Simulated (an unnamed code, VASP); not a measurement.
# TaAl3O: VASP beside the unnamed code

The input INCAR:

```
SYSTEM = TaAl3O
ALGO = Normal
EDIFF = 1E-7
EDIFFG = -0.04
ENCUT = 600
GGA = PE
IBRION = 2
ISIF = 3
ISMEAR = 0
LASPH = .TRUE.
LCHARG = .FALSE.
LREAL = .FALSE.
LWAVE = .FALSE.
NELM = 80
NSW = 90
PREC = Accurate
SIGMA = 0.1
```

The input KPOINTS:

```
k-points
0
G
  6 6 6
  0 0 0
```

POSCAR

```
TaAl3O
1.0
    2.2564287800      1.3027497600      4.3703092800
   -2.2564287800      1.3027497600      4.3703092800
    0.0000000000     -2.6054995200      4.3703092800
Ta Al O
1 3 1
Direct
    0.0000000000      0.0000000000      0.0000000000
    0.0000000000      0.0000000000      0.5000000000
    0.5000000000      0.0000000000      0.0000000000
    0.0000000000      0.5000000000      0.0000000000
    0.5000000000      0.5000000000      0.5000000000
```

Input for the unnamed code:

```yaml
crystal:
  lattice:
    - [2.25642878, 1.30274976, 4.37030928]
    - [-2.25642878, 1.30274976, 4.37030928]
    - [0.0, -2.60549952, 4.37030928]
  atoms:
    - { symbol: Ta, position: [0.0, 0.0, 0.0] }
    - { symbol: Al, position: [0.0, 0.0, 0.5] }
    - { symbol: Al, position: [0.5, 0.0, 0.0] }
    - { symbol: Al, position: [0.0, 0.5, 0.0] }
    - { symbol: O, position: [0.5, 0.5, 0.5] }
basis:
  ecutwfc: 420
kpoints:
  mp_grid: { grid: [6, 6, 6] }
hamiltonian:
  xc: pbe
scf:
  occupations: { method: gaussian, width: 0.1 }
  lower_state_search: "off"
output:
  forces: true
  stress: true
  eigenvalues: true
relax:
  adjacent_minimum: "off"
  f_tol: 0.04
  max_steps: 70
  cell: { stress_tol: 0.4 }
```

Alike in both runs: task relaxation of cell and atoms; functional PBE; k mesh 6 × 6 × 6; occupations gaussian, width 0.1 eV; no spin polarisation.

|  | VASP | unnamed code |
| --- | --- | --- |
| version | VASP 6.6.1 | unnamed code |
| potentials or method | VASP PAW PBE potentials, release 64 (Ta_pv, Al, O), cutoff 600 eV | scalar-relativistic, plane waves, PAW |
| valence electrons in the cell | 26 | 28 |

The unnamed code gave:

| Property | Result |
| --- | --- |
| gap on the k mesh at the Fermi level, each at its own relaxed structure (eV) | none |
| relaxed volume (Å³/atom) | 20.46 |
| relaxed length of the cell vector where the two differ most in proportion (Å) | 5.430 |

Problem. What did VASP give for the same quantities?

Solution. gap on the k mesh at the Fermi level, each at its own relaxed structure (eV): none; relaxed volume (Å³/atom): 20.51; relaxed length of the cell vector where the two differ most in proportion (Å): 5.431.

A gap of «none» marks a metal or a gap that the smearing closes. VASP's potentials hold 26 valence electrons a cell and the unnamed code's 28, so a difference there can come from the potentials and not from the codes.

Spin-orbit coupling is off throughout. Noted on VASP's run: the volume moved by over 15 %.

Run times:

- unnamed code: 36 s of wall time on 1 thread of an Arm Neoverse V1, started by `dft run input.yaml --threads 1 --pin off --max-ram 2560MiB --backend cpu --events-out ev --progress --plain --runs-dir out`.

Each time is that of a single run on a host shared with other jobs, which can slow it. The unnamed code's time covers its whole relaxation, of 9 steps. The unnamed code was a development build.
